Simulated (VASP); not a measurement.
# BN in VASP: further runs

BN is run at these levels: PBE; tasks: single point.

Program: VASP 6.6.1. These are calculated values, not measurements. Logs are shortened: lines on timing, memory, paths and dates and some standing lists are left out, and cuts for length are marked.

## Step 1: The cell of the first run

The cell holds a slab with vacuum, 2 atoms: a = 2.504 Å, b = 2.504 Å, c = 20.000 Å, α = 90.00°, β = 90.00°, γ = 120.00°.

## Step 2: Single point, PBE

Input file INCAR:

```
SYSTEM = BN
ALGO     = Normal         ! electronic algorithm
EDIFF    = 1E-6           ! SCF threshold, eV
ENCUT    = 520            ! plane-wave cutoff, eV
GGA      = PE             ! functional
GGA_COMPAT= .False.      
ISIF     = 2              ! what is computed and relaxed
ISMEAR   = 0              ! smearing method
LASPH    = .True.         ! aspherical terms in the spheres
LCHARG   = .False.        ! write CHGCAR
LREAL    = .False.        ! projectors in reciprocal space
LWAVE    = .False.        ! write WAVECAR
NBANDS   = 11             ! bands
NELM     = 120            ! most SCF steps
NELMDL   = -8           
PREC     = Accurate       ! precision mode
SIGMA    = 0.01           ! smearing width, eV
```

Input file KPOINTS:

```
k-points
0
Gamma
  6 6 1
  0 0 0
```

Input file POSCAR:

```
BN
1.0
    2.5040000000      0.0000000000      0.0000000000
   -1.2520000000      2.1685276111      0.0000000000
    0.0000000000      0.0000000000     20.0000000000
B N
1 1
Direct
    0.3333333333      0.6666666667      0.5000000000
    0.6666666667      0.3333333333      0.5000000000
```

Potentials or basis: VASP PAW PBE potentials, release 64 (B, N).

Command:

```console
cat potpaw_PBE.64/B/POTCAR potpaw_PBE.64/N/POTCAR > POTCAR
mpirun -np 1 vasp_std > vasp.out
```

OUTCAR:

```text
SYSTEM = BN
   EDIFF = 1E-6
   ENCUT = 520
   GGA = PE
   ISIF = 2
   ISMEAR = 0
   LASPH = .True.
   LREAL = .False.
   NELM = 120
   NELMDL = -8
   PREC = Accurate

 ion  position               nearest neighbor table
   1  0.333  0.667  0.500-   2 1.45   2 1.45   2 1.45
   2  0.667  0.333  0.500-   1 1.45   1 1.45   1 1.45

  LATTYP: Found a hexagonal cell.
 ALAT       =     2.5040000000
 C/A-ratio  =     7.9872204473

  Lattice vectors:

 A1 = (   2.5040000000,   0.0000000000,   0.0000000000)
 A2 = (  -1.2520000000,   2.1685276111,   0.0000000000)
 A3 = (   0.0000000000,   0.0000000000,  20.0000000000)

Analysis of symmetry for initial positions (statically):
=====================================================================
 Subroutine PRICEL returns:
 Original cell was already a primitive cell.

 Routine SETGRP: Setting up the symmetry group for a
 hexagonal supercell.

 Subroutine GETGRP returns: Found 12 space group operations
 (whereof 12 operations were pure point group operations)
 out of a pool of 24 trial point group operations.

The static configuration has the point symmetry D_3h.

Analysis of symmetry for dynamics (positions and initial velocities):
=====================================================================
 Subroutine PRICEL returns:
 Original cell was already a primitive cell.

 Routine SETGRP: Setting up the symmetry group for a
 hexagonal supercell.

 Subroutine GETGRP returns: Found 12 space group operations
 (whereof 12 operations were pure point group operations)
 out of a pool of 24 trial point group operations.

The dynamic configuration has the point symmetry D_3h.

 Subroutine INISYM returns: Found 12 space group operations
 (whereof 12 operations are pure point group operations),
 and found     1 'primitive' translations

----------------------------------------------------------------------------------------

                                     Primitive cell

  volume of cell :     108.5999

  direct lattice vectors                    reciprocal lattice vectors
     2.504000000  0.000000000  0.000000000     0.399361022  0.230571194  0.000000000
    -1.252000000  2.168527611  0.000000000     0.000000000  0.461142388  0.000000000
     0.000000000  0.000000000 20.000000000     0.000000000  0.000000000  0.050000000

  length of vectors
     2.504000000  2.504000000 20.000000000     0.461142388  0.461142388  0.050000000

  position of ions in fractional coordinates (direct lattice)
     0.333333333  0.666666667  0.500000000
     0.666666667  0.333333333  0.500000000

  ion indices of the primitive-cell ions
   primitive index   ion index
                 1           1
                 2           2

----------------------------------------------------------------------------------------

 KPOINTS: k-points

Automatic generation of k-mesh.
 Grid dimensions read from file:
 generate k-points for:    6    6    1

 Generating k-lattice:

  Cartesian coordinates                     Fractional coordinates (reciprocal lattice)
     0.066560170  0.038428532  0.000000000     0.166666667  0.000000000  0.000000000
     0.000000000  0.076857065  0.000000000     0.000000000  0.166666667  0.000000000
     0.000000000  0.000000000  0.050000000     0.000000000  0.000000000  1.000000000

  Length of vectors
     0.076857065  0.076857065  0.050000000

  Shift w.r.t. Gamma in fractional coordinates (k-lattice)
     0.000000000  0.000000000  0.000000000

 Subroutine IBZKPT returns following result:
 ===========================================

 Found      7 irreducible k-points:

 Following reciprocal coordinates:
            Coordinates               Weight
  0.000000  0.000000  0.000000      1.000000
  0.166667 -0.000000  0.000000      6.000000
  0.333333  0.000000  0.000000      6.000000
  0.500000  0.000000  0.000000      3.000000
  0.166667  0.166667  0.000000      6.000000
  0.333333  0.166667  0.000000     12.000000
  0.333333  0.333333  0.000000      2.000000
   k-points           NKPTS =      7   k-points in BZ     NKDIM =      7   number of bands    NBANDS=     11
   number of dos      NEDOS =    301   number of ions     NIONS =      2
   total plane-waves  NPLWV =  60000
   dimension x,y,z NGX =    20 NGY =   20 NGZ =  150
   dimension x,y,z NGXF=    40 NGYF=   40 NGZF=  300
   ions per type =               1   1
   NGX,Y,Z   is equivalent  to a cutoff of  13.28, 13.28, 12.47 a.u.
   NGXF,Y,Z  is equivalent  to a cutoff of  26.56, 26.56, 24.94 a.u.
 SYSTEM =  BN
   PREC   = accura    normal or accurate (medium, high low for compatibility)
   ISTART =      0    job   : 0-new  1-cont  2-samecut
   ICHARG =      2    charge: 1-file 2-atom 10-const
   ISPIN  =      1    spin polarized calculation?
   LNONCOLLINEAR =      F non collinear calculations
   LSORBIT =      F    spin-orbit coupling
   LASPH  =      T    aspherical Exc in radial PAW
   ENCUT  =  520.0 eV  38.22 Ry    6.18 a.u.   4.66  4.66 37.19*2*pi/ulx,y,z
   NELM   =    120;   NELMIN=  2; NELMDL= -8     # of ELM steps
   EDIFF  = 0.1E-05   stopping-criterion for ELM
   LREAL  =      F    real-space projection
   EDIFFG = 0.1E-04   stopping-criterion for IOM
   NSW    =      0    number of steps for IOM
   IBRION =     -1    ionic relax: 0-MD 1-quasi-New 2-CG
   NFREE  =      0    steps in history (QN), initial steepest desc. (CG)
   ISIF   =      2    stress and relaxation
   ISYM   =      2    0-nonsym 1-usesym 2-fastsym
   POTIM  = 0.5000    time-step for ionic-motion
   TEBEG  =    0.0;   TEEND  =   0.0 temperature during run
   PSTRESS=    0.0 pullay stress
   NELECT =       8.0000    total number of electrons
   NUPDOWN=      -1.0000    fix difference up-down
   EMIN   =  10.00;   EMAX   =-10.00  energy-range for DOS
   EFERMI =   0.00;   METHOD = LEGACY
   ISMEAR =     0;   SIGMA  =   0.01  broadening in eV -4-tet -1-fermi 0-gaus
   EFERMI_NEDOS =   21; number of points for ismear=-14 and -15
   IALGO  =     38    algorithm
   IMIX   =      4    mixing-type and parameters
     AMIX     =   0.40;   BMIX     =  1.00
     AMIX_MAG =   1.60;   BMIX_MAG =  1.00
  volume/ion in A,a.u.               =      54.30       366.43
  Fermi-wavevector in a.u.,A,eV,Ry     =   0.686270  1.296862  6.407890  0.470967
  Thomas-Fermi vector in A             =   1.766450
   LORBIT       =      0    0 simple, 1 ext, 2 COOP (PROOUT), +10 PAW based schemes
   GGA     = PE    functional components
   LHFCALC =     F    Hartree Fock is set to
   AEXX    =    0.0000 exact exchange contribution
   IVDW    =     0    specifies the selected vdW correction
   LEPSILON=     F    determine dielectric tensor
   LRPA    =     F    only Hartree local field effects (RPA)
 non-spin polarized calculation
 Gauss-broadening in eV      SIGMA  =   0.01
  energy-cutoff  :      520.00
  volume of cell :      108.60
 maximum number of plane-waves:      2967
 NGX is ok and might be reduce to    20
   NGX =  9   NGY =  9   NGZ = 75

 number of electron       7.9999999 magnetization

 Free energy of the ion-electron system (eV)
  ---------------------------------------------------
  ext. energy  EPLUGINS =         0.00000000
  ---------------------------------------------------
  free energy    TOTEN  =       -17.59889100 eV

  energy without entropy =      -17.59889100  energy(sigma->0) =      -17.59889100

 E-fermi :  -4.3487     XC(G=0):  -2.1184

 val. band max:       -4.4595342983   @ k =   0.3333   0.3333   0.0000
 cond. band min:       0.2219728172   @ k =   0.0000   0.0000   0.0000
 fundamental gap:      4.6815071155
 Fermi energy:        -4.3486710997

 k-point     1 :       0.0000    0.0000    0.0000
  band No.  band energies     occupation
      1     -22.1310      2.00000
      2      -9.7092      2.00000
      3      -5.8004      2.00000
      4      -5.8004      2.00000
      5       0.2220      0.00000
      6       1.1293      0.00000
      7       1.4822      0.00000
      8       2.4017      0.00000
      9       2.7651      0.00000
     10       4.4432      0.00000
     11       4.9263      0.00000

 k-point     2 :       0.1667   -0.0000    0.0000
  band No.  band energies     occupation
      1     -21.6038      2.00000
      2      -8.9992      2.00000
      3      -7.7706      2.00000
      4      -6.6880      2.00000
      5       1.1154      0.00000
      6       1.9676      0.00000
      7       2.3708      0.00000
      8       3.2378      0.00000
      9       3.6510      0.00000
     10       5.1275      0.00000
     11       5.7603      0.00000

 k-point     3 :       0.3333    0.0000    0.0000
  band No.  band energies     occupation
      1     -20.1877      2.00000
      2     -11.3366      2.00000
      3      -8.0434      2.00000
      4      -7.0533      2.00000
      5       2.5960      0.00000
      6       3.5888      0.00000
      7       4.8667      0.00000
      8       5.0035      0.00000
      9       5.8433      0.00000
     10       6.0650      0.00000
     11       6.6535      0.00000

 k-point     4 :       0.5000    0.0000    0.0000
  band No.  band energies     occupation
      1     -19.0450      2.00000
      2     -13.3507      2.00000
      3      -8.5962      2.00000
      4      -5.3666      2.00000
      5       0.3407      0.00000
      6       5.2942      0.00000
      7       8.0208      0.00000
      8       8.4607      0.00000
      9       8.6924      0.00000
     10       9.2141      0.00000
     11       9.4559      0.00000

 k-point     5 :       0.1667    0.1667    0.0000
  band No.  band energies     occupation
      1     -20.6187      2.00000
      2      -9.9778      2.00000
      3      -8.3828      2.00000
      4      -7.6559      2.00000
      5       2.8482      0.00000
      6       3.1979      0.00000
      7       4.1433      0.00000
      8       4.3508      0.00000
      9       5.3615      0.00000
     10       5.4034      0.00000
     11       7.3474      0.00000

 k-point     6 :       0.3333    0.1667    0.0000
  band No.  band energies     occupation
      1     -19.1369      2.00000
      2     -12.5250      2.00000
      3      -9.7716      2.00000
      4      -5.5308      2.00000
      5       1.0263      0.00000
      6       6.0717      0.00000
      7       7.2240      0.00000
      8       7.6152      0.00000
      9       8.0213      0.00000
     10       8.4763      0.00000
     11       9.0540      0.00000

 k-point     7 :       0.3333    0.3333    0.0000
  band No.  band energies     occupation
      1     -18.4629      2.00000
      2     -12.3721      2.00000
      3     -11.6259      2.00000
      4      -4.4595      2.00000
      5       0.2281      0.00000
      6       7.9137      0.00000
      7       8.9006      0.00000
      8      10.1732      0.00000
      9      10.6998      0.00000
     10      11.4934      0.00000
     11      11.8750      0.00000

------------------------ aborting loop because EDIFF is reached ----------------------------------------

  FORCE on cell =-STRESS in cart. coord.  units (eV):
  Direction    XX          YY          ZZ          XY          YZ          ZX
  --------------------------------------------------------------------------------------
  -------------------------------------------------------------------------------------
  Total        0.4072414      0.4072414     -0.0188080      0.0000000     -0.0000000      0.0000000
  in kB        6.0080460      6.0080460     -0.2774749      0.0000000     -0.0000000      0.0000000
  external PRESSURE =       3.9128724 kB  Pullay stress =       0.0000000 kB

 VOLUME and BASIS-vectors are now :
 -----------------------------------------------------------------------------
  energy-cutoff  :      520.00
  volume of cell :      108.60
      direct lattice vectors                 reciprocal lattice vectors
     2.504000000  0.000000000  0.000000000     0.399361022  0.230571194  0.000000000
    -1.252000000  2.168527611  0.000000000     0.000000000  0.461142388  0.000000000
     0.000000000  0.000000000 20.000000000     0.000000000  0.000000000  0.050000000

 POSITION                                       TOTAL-FORCE (eV/Angst)
 -----------------------------------------------------------------------------------
     -0.00000      1.44569     10.00000        -0.000000      0.000000      0.000000
      1.25200      0.72284     10.00000         0.000000      0.000000      0.000000
 -----------------------------------------------------------------------------------
    total drift:                               -0.000000      0.000000      0.000000

  FREE ENERGIE OF THE ION-ELECTRON SYSTEM (eV)
  ---------------------------------------------------
  free  energy   TOTEN  =       -17.5988910004 eV

  energy  without entropy=      -17.5988910004  energy(sigma->0) =      -17.59889100
```

Wall time 12 s (1 thread of AMD EPYC 9R45 (Zen 5), shared host); peak memory 0.18 GiB.

Results:

- Free energy: -17.5989 eV
- Band gap on the k mesh: 4.68 eV, indirect (least direct gap 4.69 eV)

Caveat: the k points lie up to 0.48 Å⁻¹ apart.

## Step 3: Single point, PBE

Input file INCAR:

```
PREC = Accurate
ENCUT = 520
EDIFF = 1E-6
ISMEAR = 0
SIGMA = 0.01
LREAL = False
LASPH = True
NELM = 120
ALGO = Normal
ISIF = 2
LWAVE = False
LCHARG = False
GGA = PE
NBANDS = 11
GGA_COMPAT = False
NELMDL = -8
```

Input file KPOINTS:

```
Automatic mesh
0
Gamma
  6 6 1
```

POSCAR is that of step 2.

Potentials or basis: VASP PAW PBE potentials, release 64 (B, N).

Command:

```console
cat potpaw_PBE.64/B/POTCAR potpaw_PBE.64/N/POTCAR > POTCAR
mpirun -np 1 vasp_std > vasp.out
```

Run time: 12 s. Hardware: 1 thread of AMD EPYC 9R45 (Zen 5), shared host; peak memory 0.18 GiB.

Results (log left out):

| Property | Result |
| --- | --- |
| Free energy | -17.5989 eV |
| Band gap on the k mesh | 4.68 eV, indirect (least direct gap 4.69 eV) |

Levels at points of the mesh, in eV from the valence-band top:
```
           k point  band 1  band 2  band 3  band 4  band 5  band 6  band 7  band 8
(0.00, 0.00, 0.00)  -17.67   -5.25   -1.34   -1.34    4.68    5.59    5.94    6.86
(0.50, 0.00, 0.00)  -14.59   -8.89   -4.14   -0.91    4.80    9.75   12.48   12.92
```

Caveat: the k points lie up to 0.48 Å⁻¹ apart.

## Step 4: Single point, PBE

Input file INCAR:

```
SYSTEM = BN
  PREC = Accurate
  ENCUT = 520
  EDIFF = 1E-6
  ISMEAR = 0
  SIGMA = 0.01
  LREAL = .False.
  LASPH = .True.
  NELM = 120
  ALGO = Normal
  ISIF = 2
  LWAVE = .False.
  LCHARG = .False.
  GGA = PE
  NBANDS = 11
  GGA_COMPAT = .False.
  NELMDL = -8
```

Input file KPOINTS:

```
regular mesh
0
Gamma
  9 9 1
  0 0 0
```

POSCAR is that of step 3.

Command:

```console
cat potpaw_PBE.64/B/POTCAR potpaw_PBE.64/N/POTCAR > POTCAR
mpirun -np 1 vasp_std > vasp.out
```

Run time: 17 s. Hardware: 1 thread of AMD EPYC 9R45 (Zen 5), shared host; peak memory 0.19 GiB.

Results (log left out):

| Property | Result |
| --- | --- |
| Free energy | -17.5991 eV |
| Band gap on the k mesh | 4.68 eV, indirect (least direct gap 4.69 eV) |

Levels at points of the mesh, in eV from the valence-band top:
```csv
k point,band 2,band 3,band 4,band 5,band 6,band 7
"(0.00, 0.00, 0.00)",-5.25,-1.34,-1.34,4.68,5.59,5.94
```
